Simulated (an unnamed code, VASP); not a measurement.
## One calculation of Al, two programs

```xyz
6
Lattice="1.9914 -1.9914 0.0000 1.9914 0.0000 -1.9914 9.1202 9.1202 9.1202" Properties=species:S:1:pos:R:3 pbc="T T T"
Al    3.3188   -0.6639   -0.6639
Al    7.3015    7.3015    7.3015
Al    3.3188    1.3274    1.3274
Al    7.3015    3.3188    3.3188
Al    3.3188    3.3188    3.3188
Al    7.3015    5.3102    5.3102
```

Alike in both runs: task single point; functional PBE; dispersion D3(BJ); k mesh 24 × 24 × 5; occupations gaussian, width 0.15 eV; no spin polarisation.

|  | VASP | unnamed code |
| --- | --- | --- |
| version | VASP 6.6.1 | unnamed code |
| potentials or method | VASP PAW PBE potentials, release 64 (Al) | scalar-relativistic, plane waves, PAW |
| plane-wave cutoff (eV) | 520 | 420 |
| valence electrons in the cell | 18 | 18 |

```csv
,VASP,unnamed code,unnamed code less VASP
gap on the k mesh at the Fermi level (eV),none,none,-
pressure (GPa),-1.2,-1.2,+0.03
"traceless stress, the component that is largest in VASP (GPa)",0.53,0.53,-0.003
rms of the force components (eV/Å),0.118,0.119,+0.0003
```

Atom by atom the forces differ by 0.000 eV/Å (rms over components). A gap of «none» marks a metal or a gap that the smearing closes.

How long it took:

- unnamed code: 8.3 s of wall time on 2 threads of an Intel Xeon 6975P-C (Granite Rapids), started by `dft run input.yaml --threads 2 --pin off --max-ram 5120MiB --backend cpu --events-out ev --progress --plain --runs-dir out`.

Each time is that of a single run on a shared host, so it is rough. A time includes anything else that the run computed. The unnamed code was a development build. These times show the scale of the cost.
